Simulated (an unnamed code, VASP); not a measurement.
Fe in VASP and in the unnamed code

File INCAR:

```
SYSTEM = Fe
AGGAC = 1.0 ; AGGAX = 1.0
ALDAC = 0.0 ; ALDAX = 1.0
ALGO = Normal ; EDIFF = 1E-6
ENCUT = 600 ; GGA = B5
GGA_COMPAT = .False. ; ISIF = 2
ISMEAR = -1 ; ISPIN = 2
LASPH = .True. ; LCHARG = .False.
LMAXMIX = 4 ; LORBIT = 11
LREAL = .False. ; LWAVE = .False.
MAGMOM = 1.626 -1.626 ; NBANDS = 19
NELM = 200 ; PREC = Accurate
SIGMA = 0.05
```

The input KPOINTS:

```
k-points
0
Gamma
  14 14 10
  0 0 0
```

POSCAR

```
Fe
1.0
    2.5462069560      0.0000000000      0.0000000000
    0.0000000000      2.5462069560      0.0000000000
    0.0000000000      0.0000000000      3.9042654116
Fe
2
Direct
    0.0000000000      1.0000000000      0.0000000000
    0.5000000000      0.5000000000      0.5000000000
```

Input for the unnamed code:

```yaml
crystal:
  lattice:
    - [2.546206956, 0.0, 0.0]
    - [0.0, 2.546206956, 0.0]
    - [0.0, 0.0, 3.9042654116]
  atoms:
    - { symbol: Fe, position: [0.0, 1.0, 0.0], spin: 1.626 }
    - { symbol: Fe, position: [0.5, 0.5, 0.5], spin: -1.626 }
hamiltonian:
  xc: blyp
  pseudopotentials:
    kind: paw
    paw:
      Fe: "pseudopotentials/Fe.paw"
basis:
  ecutwfc: 420
  fft_grid_basis: typed
kpoints:
  mp_grid: { grid: [14, 14, 10], shift: [0, 0, 0] }
magnetization:
  spin_polarized: true
scf:
  occupations: { method: fermi_dirac, width: 0.05 }
  lower_state_search: "off"
output:
  stress: true
```

Alike in both runs: task single point; functional BLYP; k mesh 14 × 14 × 10; occupations fermi-dirac, width 0.05 eV; collinear spin.

|  | VASP | unnamed code |
| --- | --- | --- |
| version | VASP 6.6.1 | unnamed code |
| potentials or method | VASP PAW PBE potentials, release 64 (Fe) | plane waves (420 eV) with PAW, scalar-relativistic |
| plane-wave cutoff (eV) | 600 | 420 |
| valence electrons in the cell | 16 | 32 |

|  | VASP | unnamed code | unnamed code less VASP |
| --- | --- | --- | --- |
| pressure (GPa) | -13.4 | -13.9 | -0.42 |
| traceless stress, the component that is largest in VASP (GPa) | 2.67 | 2.75 | +0.081 |
| net moment per atom (μB) | 0.00 | 0.00 | 0.000 |
| size of the moment on the site where the two differ most (μB) | 2.07 | 2.04 | -0.030 |

VASP's potentials were made for PBE, not for BLYP. Site moments also hang on the region over which each program counts them. VASP's potentials hold 16 valence electrons a cell and the unnamed code's 32, so a difference there can come from the potentials and not from the codes.

Run times:

- unnamed code: 9.3 s of wall time on 2 threads of an Intel Xeon 6975P-C (Granite Rapids).

Each time is that of a single run on a shared host, so it is rough. A time includes anything else that the run computed. The unnamed code was a development build. These times show the scale of the cost.
